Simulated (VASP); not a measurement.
# Pr2O (antifluorite type) (Fm-3m) in VASP: single point with PBE

Aim: the single point of Pr2O (antifluorite type) with PBE.

Program: VASP 6.6.1. These are calculated values, not measurements. Logs are shortened: lines on timing, memory, paths and dates and some standing lists are left out, and cuts for length are marked.

## (1) The cell of the first run

The structure is cubic, space group Fm-3m (No. 225). Conventional cell: a = 6.015 Å, b = 6.015 Å, c = 6.015 Å, α = 90.00°, β = 90.00°, γ = 90.00°. Pr (site symmetry -43m) has 4 O at 2.60 Å and 6 Pr at 3.01 Å within 3.4 Å. O (site symmetry m-3m) has 8 Pr at 2.60 Å within 3.4 Å.

## (2) Single point, PBE

INCAR reads:

```
SYSTEM = Pr2O
ALGO     = Normal         ! electronic algorithm
EDIFF    = 1E-6           ! SCF threshold, eV
ENCUT    = 520            ! plane-wave cutoff, eV
GGA      = PE             ! functional
ISIF     = 2              ! what is computed and relaxed
ISMEAR   = -1             ! smearing method
LASPH    = .TRUE.         ! aspherical terms in the spheres
LCHARG   = .FALSE.        ! write CHGCAR
LREAL    = .FALSE.        ! projectors in reciprocal space
LWAVE    = .FALSE.        ! write WAVECAR
NBANDS   = 23             ! bands
NELM     = 60             ! most SCF steps
PREC     = Accurate       ! precision mode
SIGMA    = 0.06122561905347299 ! smearing width, eV
```

KPOINTS reads:

```
k-points
0
G
  32 32 32
  0 0 0
```

POSCAR reads:

```
Pr2O
1.0
    0.0000000000      3.0073266698      3.0073266698
    3.0073266698      0.0000000000      3.0073266698
    3.0073266698      3.0073266698      0.0000000000
Pr O
2 1
Direct
    0.2500000000      0.2500000000      0.2500000000
    0.7500000000      0.7500000000      0.7500000000
    0.0000000000      0.0000000000      0.0000000000
```

Potentials or basis: VASP PAW PBE potentials, release 64 (Pr, O).

Started as:

```bash
$ cat potpaw_PBE.64/Pr/POTCAR potpaw_PBE.64/O/POTCAR > POTCAR
$ mpirun -np 1 vasp_std > vasp.out
```

OUTCAR:

```text
SYSTEM = Pr2O
   EDIFF = 1E-6
   ENCUT = 520
   GGA = PE
   ISIF = 2
   ISMEAR = -1
   LASPH = .TRUE.
   LREAL = .FALSE.
   NELM = 60
   PREC = Accurate

 ion  position               nearest neighbor table
   1  0.250  0.250  0.250-   3 2.60   3 2.60   3 2.60   3 2.60   2 3.01   2 3.01   2 3.01   2 3.01
                             2 3.01   2 3.01
   2  0.750  0.750  0.750-   3 2.60   3 2.60   3 2.60   3 2.60   1 3.01   1 3.01   1 3.01   1 3.01
                             1 3.01   1 3.01
   3  0.000  0.000  0.000-   1 2.60   2 2.60   2 2.60   2 2.60   2 2.60   1 2.60   1 2.60   1 2.60

  LATTYP: Found a face centered cubic cell.
 ALAT       =     6.0146533396

  Lattice vectors:

 A1 = (   0.0000000000,   3.0073266698,   3.0073266698)
 A2 = (   3.0073266698,   0.0000000000,   3.0073266698)
 A3 = (   3.0073266698,   3.0073266698,   0.0000000000)

Analysis of symmetry for initial positions (statically):
=====================================================================
 Subroutine PRICEL returns:
 Original cell was already a primitive cell.

 Routine SETGRP: Setting up the symmetry group for a
 face centered cubic supercell.

 Subroutine GETGRP returns: Found 48 space group operations
 (whereof 48 operations were pure point group operations)
 out of a pool of 48 trial point group operations.

The static configuration has the point symmetry O_h .

Analysis of symmetry for dynamics (positions and initial velocities):
=====================================================================
 Subroutine PRICEL returns:
 Original cell was already a primitive cell.

 Routine SETGRP: Setting up the symmetry group for a
 face centered cubic supercell.

 Subroutine GETGRP returns: Found 48 space group operations
 (whereof 48 operations were pure point group operations)
 out of a pool of 48 trial point group operations.

The dynamic configuration has the point symmetry O_h .

 Subroutine INISYM returns: Found 48 space group operations
 (whereof 48 operations are pure point group operations),
 and found     1 'primitive' translations

----------------------------------------------------------------------------------------

                                     Primitive cell

  volume of cell :      54.3966

  direct lattice vectors                    reciprocal lattice vectors
     0.000000000  3.007326670  3.007326670    -0.166260621  0.166260621  0.166260621
     3.007326670  0.000000000  3.007326670     0.166260621 -0.166260621  0.166260621
     3.007326670  3.007326670  0.000000000     0.166260621  0.166260621 -0.166260621
[... 78 lines left out ...]
   ISTART =      0    job   : 0-new  1-cont  2-samecut
   ICHARG =      2    charge: 1-file 2-atom 10-const
   ISPIN  =      1    spin polarized calculation?
   LNONCOLLINEAR =      F non collinear calculations
   LSORBIT =      F    spin-orbit coupling
   LASPH  =      T    aspherical Exc in radial PAW
   ENCUT  =  520.0 eV  38.22 Ry    6.18 a.u.   7.91  7.91  7.91*2*pi/ulx,y,z
   NELM   =     60;   NELMIN=  2; NELMDL= -5     # of ELM steps
   EDIFF  = 0.1E-05   stopping-criterion for ELM
   LREAL  =      F    real-space projection
[... 7 lines left out ...]
   TEBEG  =    0.0;   TEEND  =   0.0 temperature during run
   PSTRESS=    0.0 pullay stress
   NELECT =      32.0000    total number of electrons
   NUPDOWN=      -1.0000    fix difference up-down
   EMIN   =  10.00;   EMAX   =-10.00  energy-range for DOS
   EFERMI =   0.00;   METHOD = LEGACY
   ISMEAR =    -1;   SIGMA  =   0.06  broadening in eV -4-tet -1-fermi 0-gaus
   EFERMI_NEDOS =   21; number of points for ismear=-14 and -15
   IALGO  =     38    algorithm
   IMIX   =      4    mixing-type and parameters
     AMIX     =   0.40;   BMIX     =  1.00
     AMIX_MAG =   1.60;   BMIX_MAG =  1.00
  volume/ion in A,a.u.               =      18.13       122.36
  Fermi-wavevector in a.u.,A,eV,Ry     =   1.371727  2.592187 25.601182  1.881634
  Thomas-Fermi vector in A             =   2.497397
   LORBIT       =      0    0 simple, 1 ext, 2 COOP (PROOUT), +10 PAW based schemes
   GGA     = PE    functional components
   LHFCALC =     F    Hartree Fock is set to
   AEXX    =    0.0000 exact exchange contribution
   IVDW    =     0    specifies the selected vdW correction
   LEPSILON=     F    determine dielectric tensor
   LRPA    =     F    only Hartree local field effects (RPA)
 non-spin polarized calculation
  energy-cutoff  :      520.00
  volume of cell :       54.40
 maximum number of plane-waves:      1480
   NGX = 15   NGY = 15   NGZ = 15

 number of electron      32.0000009 magnetization

 Free energy of the ion-electron system (eV)
  ---------------------------------------------------
  ext. energy  EPLUGINS =         0.00000000
  ---------------------------------------------------
  free energy    TOTEN  =       -19.25020660 eV

  energy without entropy =      -19.01905652  energy(sigma->0) =      -19.13463156

 E-fermi :   9.3140     XC(G=0): -11.7660

 val. band max:        9.3138871124   @ k =   0.4688   0.4063   0.0625
 cond. band min:       9.3140265556   @ k =   0.4688   0.2188   0.0625
 fundamental gap:      0.0001394433
 Fermi energy:         9.3139921675

 k-point     1 :       0.0000    0.0000    0.0000
  band No.  band energies     occupation
      1     -27.1293      2.00000
      2     -25.8127      2.00000
      3     -10.0177      2.00000
      4      -9.6099      2.00000
      5      -9.6099      2.00000
      6      -9.6099      2.00000
[... 613 lines left out ...]
     22       9.6930      0.00409
     23       9.7372      0.00199

 [... further k-points ...]

------------------------ aborting loop because EDIFF is reached ----------------------------------------

  FORCE on cell =-STRESS in cart. coord.  units (eV):
  Direction    XX          YY          ZZ          XY          YZ          ZX
  --------------------------------------------------------------------------------------
  -------------------------------------------------------------------------------------
  Total       -1.1769303     -1.1769303     -1.1769303      0.0000000      0.0000000      0.0000000
  in kB      -34.6648660    -34.6648660    -34.6648660      0.0000000      0.0000000      0.0000000
  external PRESSURE =     -34.6648660 kB  Pullay stress =       0.0000000 kB

 VOLUME and BASIS-vectors are now :
 -----------------------------------------------------------------------------
  energy-cutoff  :      520.00
  volume of cell :       54.40
      direct lattice vectors                 reciprocal lattice vectors
     0.000000000  3.007326670  3.007326670    -0.166260621  0.166260621  0.166260621
     3.007326670  0.000000000  3.007326670     0.166260621 -0.166260621  0.166260621
     3.007326670  3.007326670  0.000000000     0.166260621  0.166260621 -0.166260621

 POSITION                                       TOTAL-FORCE (eV/Angst)
 -----------------------------------------------------------------------------------
      1.50366      1.50366      1.50366        -0.000000     -0.000000      0.000000
      4.51099      4.51099      4.51099        -0.000000      0.000000     -0.000000
      0.00000      0.00000      0.00000         0.000000      0.000000     -0.000000
 -----------------------------------------------------------------------------------
    total drift:                               -0.000000     -0.000000      0.000000

  FREE ENERGIE OF THE ION-ELECTRON SYSTEM (eV)
  ---------------------------------------------------
  free  energy   TOTEN  =       -19.2502065973 eV

  energy  without entropy=      -19.0190565162  energy(sigma->0) =      -19.13463156
```

It took 66 min on 1 thread of Oxide Virtual Turin-like, shared host; peak memory 1.1 GiB.

Results:

| Quantity | Value |
| --- | --- |
| Free energy | -19.2502 eV |
| Pressure | -3.5 GPa |
| Band gap on the k mesh | zero (bands 16 and 17 overlap by 0.27 eV) |

Caveat: the cell stands under tension; spin-orbit coupling is left out, which moves the levels of the heavy elements; the run has no spin polarisation; semilocal functionals describe open f shells poorly, which spoils levels, moments and volumes.
